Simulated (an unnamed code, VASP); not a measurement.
# TiO2 in VASP and in the unnamed code

File INCAR:

```
ALGO = Normal ; EDIFF = 1E-7
ENCUT = 520 ; GGA = PE
ISIF = 2 ; ISMEAR = 0
LASPH = T ; LCHARG = T
LDAU = T ; LDAUJ = 0 0
LDAUL = 2 -1 ; LDAUPRINT = 1
LDAUTYPE = 2 ; LDAUU = 4 0
LELF = T ; LMAXMIX = 4
LREAL = F ; LVHAR = T
LWAVE = F ; NBANDS = 33
NELM = 150 ; PREC = Accurate
SIGMA = 0.05
```

KPOINTS

```
k-points
0
Gamma
  6 6 6
```

File POSCAR:

```
TiO2
1.0
    2.7135409263     -2.7136163321     -0.0202485480
    2.7135409263      2.7136163321     -0.0202485480
   -2.6767287785      0.0000000000      4.9358366747
Ti O
2 4
Direct
    0.1250069486      0.8749930514      0.2500000000
    0.8749930514      0.1250069486      0.7500000000
    0.3271550908      0.0771783661      0.6543199035
    0.6728449092      0.9228216339      0.3456800965
    0.9228216339      0.6728449092      0.8456800965
    0.0771783661      0.3271550908      0.1543199035
```

Input for the unnamed code:

```yaml
crystal:
  lattice:
    - [2.7135409263, -2.7136163321, -0.020248548]
    - [2.7135409263, 2.7136163321, -0.020248548]
    - [-2.6767287785, 0.0, 4.9358366747]
  atoms:
    - { symbol: Ti, position: [0.1250069486, 0.8749930514, 0.25] }
    - { symbol: Ti, position: [0.8749930514, 0.1250069486, 0.75] }
    - { symbol: O, position: [0.3271550908, 0.0771783661, 0.6543199035] }
    - { symbol: O, position: [0.6728449092, 0.9228216339, 0.3456800965] }
    - { symbol: O, position: [0.9228216339, 0.6728449092, 0.8456800965] }
    - { symbol: O, position: [0.0771783661, 0.3271550908, 0.1543199035] }
basis:
  ecutwfc: 520.0
kpoints:
  mp_grid: { grid: [6, 6, 6] }
hamiltonian:
  xc: pbe
  pseudopotentials: { kind: paw, paw: { folder: soft_1 } }
  hubbard: { sites: [{ species: Ti, l: d, u_eff: 4.0 }] }
scf:
  occupations: { method: gaussian, width: 0.05 }
output:
  forces: true
  stress: true
  eigenvalues: true
```

Alike in both runs: task single point; functional PBE; k mesh 6 × 6 × 6; occupations gaussian, width 0.05 eV; no spin polarisation; Hubbard terms Ti d U = 4.0 eV.

|  | VASP | unnamed code |
| --- | --- | --- |
| version | VASP 6.6.1 | unnamed code |
| potentials or method | VASP PAW PBE potentials, release 64 (Ti_sv, O) | scalar-relativistic, plane waves, PAW |
| plane-wave cutoff (eV) | 520 | 520 |
| valence electrons in the cell | 48 | 48 |

```tsv
	VASP	unnamed code	unnamed code less VASP
gap on the k mesh at the Fermi level (eV)	2.74	2.72	-0.019
least direct gap on the mesh (eV)	2.94	2.90	-0.037
pressure (GPa)	2.5	-1.5	-3.99
traceless stress, the component that is largest in VASP (GPa)	2.48	2.72	+0.237
rms of the force components (eV/Å)	0.255	0.175	-0.0797
```

The programs project onto different local orbitals, so the same U acts differently, and such runs can settle in different states. Atom by atom the forces differ by 0.080 eV/Å (rms over components).

Cost of the runs:

- unnamed code: 8.4 s of wall time on 4 threads of an Arm Neoverse N1, started by `dft run input.yaml --threads 4 --pin off --max-ram 8192MiB --backend cpu --events-out ev --progress --plain --runs-dir out`.

Each run was timed once on a host shared with other jobs, which can slow it. A run may also have computed things that aren't shown. The unnamed code was a development build. These times show the scale of the cost.
